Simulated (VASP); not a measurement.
Here is a VASP 6.6.1 calculation.

Contents of INCAR:

```
PREC = Accurate
ENCUT = 400
EDIFF = 1E-6
ISMEAR = 0
SIGMA = 0.04
LREAL = False
LASPH = True
NELM = 120
ALGO = Normal
ISIF = 2
LWAVE = False
LCHARG = False
LDIPOL = True
IDIPOL = 3
DIPOL = 0.5 0.5 0.374
GGA = CA
NBANDS = 20
GGA_COMPAT = False
NELMDL = -8
```

File KPOINTS:

```
Automatic mesh
0
Gamma
  12 12 1
```

File POSCAR:

```
WS2
1.0
    3.1557112190      0.0000000000      0.0000000000
   -1.5778556095      2.7329260827      0.0000000000
    0.0000000000      0.0000000000     24.3400000000
S W
2 1
Direct
    0.6666666667      0.3333333333      0.3101948271
    0.6666666667      0.3333333333      0.4376013600
    0.3333333333      0.6666666667      0.3738420945
```

Potentials or basis: VASP PAW LDA potentials, release 64 (S, W_sv).

The run is started by

```console
$ cat potpaw_LDA.64/S/POTCAR potpaw_LDA.64/W_sv/POTCAR > POTCAR
$ mpirun -np 1 vasp_std > vasp.out
```

(1) Estimate the band gap on the k mesh.

(2) Predict the largest force.

Results:

(1) 1.86 eV.

(2) 0.047 eV/Å.

Caveat: spin-orbit coupling is left out, which moves the levels of the heavy elements.

Time and hardware: the LDA single point behind this (3 atoms in its input) needed 47 s (wall time) on one MPI rank of Intel Xeon 8481C. The host was shared, so the time is rough.
